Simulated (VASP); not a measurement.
# ZnO2 (Pa-3) in VASP: single point with PBEsol

Aim: the single point of ZnO2 with PBEsol.

Program: VASP 6.6.1. These are calculated values, not measurements. Logs are shortened: lines on timing, memory, paths and dates and some standing lists are left out, and cuts for length are marked.

### 1 The cell of the first run

It takes space group Pa-3 (No. 205, cubic). The conventional cell has a = 4.994 Å, b = 4.994 Å, c = 4.994 Å, α = 90.00°, β = 90.00°, γ = 90.00°. Zn (site symmetry -3) has 6 O at 2.15 Å within 2.8 Å. O (site symmetry 3) has 1 O at 1.51 Å within 2.0 Å.

### 2 Single point, PBEsol (10.38 Å³/atom)

Contents of INCAR:

```
PREC     = Accurate       # precision mode
ENCUT    = 1340           # plane-wave cutoff, eV
EDIFF    = 1E-6           # SCF threshold, eV
ISMEAR   = 0              # smearing method
SIGMA    = 0.05           # smearing width, eV
LREAL    = F              # projectors in reciprocal space
LASPH    = T              # aspherical terms in the spheres
NELM     = 120            # most SCF steps
ALGO     = Normal         # electronic algorithm
ISIF     = 2              # what is computed and relaxed
LWAVE    = F              # write WAVECAR
LCHARG   = F              # write CHGCAR
GGA      = PS             # functional
NBANDS   = 60             # bands
GGA_COMPAT= F
```

Contents of KPOINTS:

```
regular mesh
0
Gamma
  6 6 6
```

Contents of POSCAR:

```
ZnO2
1.0
    4.9944471688      0.0000000000      0.0000000000
    0.0000000000      4.9944471688      0.0000000000
    0.0000000000      0.0000000000      4.9944471688
Zn O
4 8
Direct
    0.0000000000      0.5000000000      0.5000000000
    0.5000000000      0.5000000000      0.0000000000
    0.5000000000      0.0000000000      0.5000000000
    0.0000000000      0.0000000000      0.0000000000
    0.4124604578      0.0875395422      0.9124604578
    0.0875395422      0.9124604578      0.4124604578
    0.9124604578      0.4124604578      0.0875395422
    0.5875395422      0.5875395422      0.5875395422
    0.4124604578      0.4124604578      0.4124604578
    0.0875395422      0.5875395422      0.9124604578
    0.9124604578      0.0875395422      0.5875395422
    0.5875395422      0.9124604578      0.0875395422
```

Potentials or basis: VASP PAW PBE potentials, release 64 (Zn, O_h).

The run is started by

```sh
cat potpaw_PBE.64/Zn/POTCAR potpaw_PBE.64/O_h/POTCAR > POTCAR
mpirun -np 1 vasp_std > vasp.out
```

OUTCAR:

```text
PREC = Accurate
   ENCUT = 1340
   EDIFF = 1E-6
   ISMEAR = 0
   LREAL = F
   LASPH = T
   NELM = 120
   ISIF = 2
   GGA = PS

 ion  position               nearest neighbor table
   1  0.000  0.500  0.500-   6 2.15   7 2.15   8 2.15   9 2.15  10 2.15  11 2.15
   2  0.500  0.500  0.000-   5 2.15   7 2.15   8 2.15   9 2.15  10 2.15  12 2.15
   3  0.500  0.000  0.500-   5 2.15   6 2.15   8 2.15   9 2.15  11 2.15  12 2.15
   4  0.000  0.000  0.000-   5 2.15   6 2.15   7 2.15  10 2.15  11 2.15  12 2.15
   5  0.412  0.088  0.912-  12 1.51   3 2.15   4 2.15   2 2.15
   6  0.088  0.912  0.412-  11 1.51   3 2.15   4 2.15   1 2.15
   7  0.912  0.412  0.088-  10 1.51   2 2.15   4 2.15   1 2.15
   8  0.588  0.588  0.588-   9 1.51   2 2.15   3 2.15   1 2.15
   9  0.412  0.412  0.412-   8 1.51   2 2.15   3 2.15   1 2.15
  10  0.088  0.588  0.912-   7 1.51   2 2.15   4 2.15   1 2.15
  11  0.912  0.088  0.588-   6 1.51   3 2.15   4 2.15   1 2.15
  12  0.588  0.912  0.088-   5 1.51   3 2.15   4 2.15   2 2.15

  LATTYP: Found a simple cubic cell.
 ALAT       =     4.9944471688

  Lattice vectors:

 A1 = (   4.9944471688,   0.0000000000,   0.0000000000)
 A2 = (   0.0000000000,   4.9944471688,   0.0000000000)
 A3 = (   0.0000000000,   0.0000000000,   4.9944471688)

Analysis of symmetry for initial positions (statically):
=====================================================================
 Subroutine PRICEL returns:
 Original cell was already a primitive cell.

 Routine SETGRP: Setting up the symmetry group for a
 simple cubic supercell.

 Subroutine GETGRP returns: Found 24 space group operations
 (whereof  6 operations were pure point group operations)
 out of a pool of 48 trial point group operations.

The static configuration has the point symmetry S_6 .
 The point group associated with its full space group is T_h .

Analysis of symmetry for dynamics (positions and initial velocities):
=====================================================================
 Subroutine PRICEL returns:
 Original cell was already a primitive cell.

 Routine SETGRP: Setting up the symmetry group for a
 simple cubic supercell.

 Subroutine GETGRP returns: Found 24 space group operations
 (whereof  6 operations were pure point group operations)
 out of a pool of 48 trial point group operations.

The dynamic configuration has the point symmetry S_6 .
 The point group associated with its full space group is T_h .

 Subroutine INISYM returns: Found 24 space group operations
[... 126 lines left out ...]
   PSTRESS=    0.0 pullay stress
   NELECT =      96.0000    total number of electrons
   NUPDOWN=      -1.0000    fix difference up-down
   EMIN   =  10.00;   EMAX   =-10.00  energy-range for DOS
   EFERMI =   0.00;   METHOD = LEGACY
   ISMEAR =     0;   SIGMA  =   0.05  broadening in eV -4-tet -1-fermi 0-gaus
   EFERMI_NEDOS =   21; number of points for ismear=-14 and -15
   IALGO  =     38    algorithm
   IMIX   =      4    mixing-type and parameters
     AMIX     =   0.40;   BMIX     =  1.00
     AMIX_MAG =   1.60;   BMIX_MAG =  1.00
  volume/ion in A,a.u.               =      10.38        70.06
  Fermi-wavevector in a.u.,A,eV,Ry     =   1.500875  2.836242 30.648829  2.252625
  Thomas-Fermi vector in A             =   2.612319
   LORBIT       =      0    0 simple, 1 ext, 2 COOP (PROOUT), +10 PAW based schemes
   GGA     = PS    functional components
   LHFCALC =     F    Hartree Fock is set to
   AEXX    =    0.0000 exact exchange contribution
   IVDW    =     0    specifies the selected vdW correction
   LEPSILON=     F    determine dielectric tensor
   LRPA    =     F    only Hartree local field effects (RPA)
 non-spin polarized calculation
 Gauss-broadening in eV      SIGMA  =   0.05
  energy-cutoff  :     1340.00
  volume of cell :      124.58
 maximum number of plane-waves:     13949
   NGX = 29   NGY = 29   NGZ = 29

 number of electron      95.9999989 magnetization

 Free energy of the ion-electron system (eV)
  ---------------------------------------------------
  ext. energy  EPLUGINS =         0.00000000
  ---------------------------------------------------
  free energy    TOTEN  =       -57.31693596 eV

  energy without entropy =      -57.31693596  energy(sigma->0) =      -57.31693596

 E-fermi :   3.0861     XC(G=0): -11.5257

 val. band max:        2.7965572227   @ k =   0.0000   0.0000   0.0000
 cond. band min:       4.7648980796   @ k =   0.1667   0.1667   0.1667
 fundamental gap:      1.9683408569
 Fermi energy:         3.0860695225

 k-point     1 :       0.0000    0.0000    0.0000
  band No.  band energies     occupation
      1     -19.0108      2.00000
      2     -18.3329      2.00000
      3     -18.3329      2.00000
      4     -18.3329      2.00000
      5     -12.9368      2.00000
      6     -12.9368      2.00000
[... 1501 lines left out ...]
     59       9.5608      0.00000
     60       9.5608      0.00000

------------------------ aborting loop because EDIFF is reached ----------------------------------------

  FORCE on cell =-STRESS in cart. coord.  units (eV):
  Direction    XX          YY          ZZ          XY          YZ          ZX
  --------------------------------------------------------------------------------------
  -------------------------------------------------------------------------------------
  Total       -8.2789965     -8.2789965     -8.2789965      0.0000000      0.0000000      0.0000000
  in kB     -106.4696956   -106.4696956   -106.4696956      0.0000000      0.0000000      0.0000000
  external PRESSURE =    -106.4696956 kB  Pullay stress =       0.0000000 kB

 VOLUME and BASIS-vectors are now :
 -----------------------------------------------------------------------------
  energy-cutoff  :     1340.00
  volume of cell :      124.58
      direct lattice vectors                 reciprocal lattice vectors
     4.994447169  0.000000000  0.000000000     0.200222360  0.000000000  0.000000000
     0.000000000  4.994447169  0.000000000     0.000000000  0.200222360  0.000000000
     0.000000000  0.000000000  4.994447169     0.000000000  0.000000000  0.200222360

 POSITION                                       TOTAL-FORCE (eV/Angst)
 -----------------------------------------------------------------------------------
      0.00000      2.49722      2.49722         0.000000      0.000000      0.000000
      2.49722      2.49722      0.00000         0.000000      0.000000      0.000000
      2.49722      0.00000      2.49722         0.000000      0.000000      0.000000
      0.00000      0.00000      0.00000         0.000000      0.000000      0.000000
      2.06001      0.43721      4.55724         0.277585     -0.277585      0.277585
      0.43721      4.55724      2.06001        -0.277585      0.277585      0.277585
      4.55724      2.06001      0.43721         0.277585      0.277585     -0.277585
      2.93444      2.93444      2.93444        -0.277585     -0.277585     -0.277585
      2.06001      2.06001      2.06001         0.277585      0.277585      0.277585
      0.43721      2.93444      4.55724        -0.277585     -0.277585      0.277585
      4.55724      0.43721      2.93444         0.277585     -0.277585     -0.277585
      2.93444      4.55724      0.43721        -0.277585      0.277585     -0.277585
 -----------------------------------------------------------------------------------
    total drift:                                0.000000     -0.000000     -0.000000

  FREE ENERGIE OF THE ION-ELECTRON SYSTEM (eV)
  ---------------------------------------------------
  free  energy   TOTEN  =       -57.3169359647 eV

  energy  without entropy=      -57.3169359647  energy(sigma->0) =      -57.31693596
```

Wall time 7.2 min (1 thread of Intel Xeon 6975P-C (Granite Rapids), shared host); peak memory 0.82 GiB.

What came out:

```
Free energy            : -57.3169 eV
Pressure               : -10.6 GPa
Largest force          : 0.481 eV/Å
Band gap on the k mesh : 1.97 eV (least direct gap 2.11 eV)
```

Forces on the atoms (eV/Å):
```
Zn   0.000  0.000  0.000
Zn   0.000  0.000  0.000
Zn   0.000  0.000  0.000
Zn   0.000  0.000  0.000
O    0.278 -0.278  0.278
O   -0.278  0.278  0.278
O    0.278  0.278 -0.278
O   -0.278 -0.278 -0.278
O    0.278  0.278  0.278
O   -0.278 -0.278  0.278
O    0.278 -0.278 -0.278
O   -0.278  0.278 -0.278
```

Caveat: the cell stands under tension; the PAW data sets were made with another functional, which shifts forces and pressure a little. A k mesh can miss the band edges.
